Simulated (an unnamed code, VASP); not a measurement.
## One calculation of Si, two programs

```
Si
1.0
     0.00000   -2.70080   -2.70080
     0.00000    2.70080   -2.70080
     5.40160    0.00000    0.00000
Si
4
Direct
  0.50000 0.50000 0.99389
  0.00000 0.00000 0.50611
  0.00000 0.50000 0.25000
  0.50000 0.00000 0.75000
```

Change from the starting cell: mode 6 frozen in at -0.033 Å, normal strain along x +0.0000.

Alike in both runs: task single point; functional LDA; k mesh 10 × 10 × 6; occupations gaussian, width 0.05 eV; no spin polarisation.

|  | VASP | unnamed code |
| --- | --- | --- |
| version | VASP 6.6.1 | unnamed code |
| potentials or method | VASP PAW LDA potentials, release 64 (Si), cutoff 520 eV | scalar-relativistic, plane waves, PAW |
| valence electrons in the cell | 16 | 16 |

```csv
,VASP,unnamed code,unnamed code less VASP
gap on the k mesh at the Fermi level (eV),0.42,0.42,+0.003
least direct gap on the mesh (eV),0.56,0.57,+0.003
pressure (GPa),0.1,0.1,-0.06
"traceless stress, the component that is largest in VASP (GPa)",-0.08,-0.08,0.000
rms of the force components (eV/Å),0.232,0.232,-0.0001
```

LDA's correlation is that of Perdew and Zunger in VASP and of Perdew and Wang (1992) in the unnamed code. Atom by atom the forces differ by 0.000 eV/Å (rms over components).

Run times:

- unnamed code: 18 s of wall time on 1 thread of an Arm Neoverse N1, started by `dft run input.yaml --threads 1 --pin off --max-ram 2048MiB --backend cpu --events-out ev --progress --plain --runs-dir out`.

Each time is that of a single run on a shared host, so it is rough. A time includes anything else that the run computed. The unnamed code was a development build.
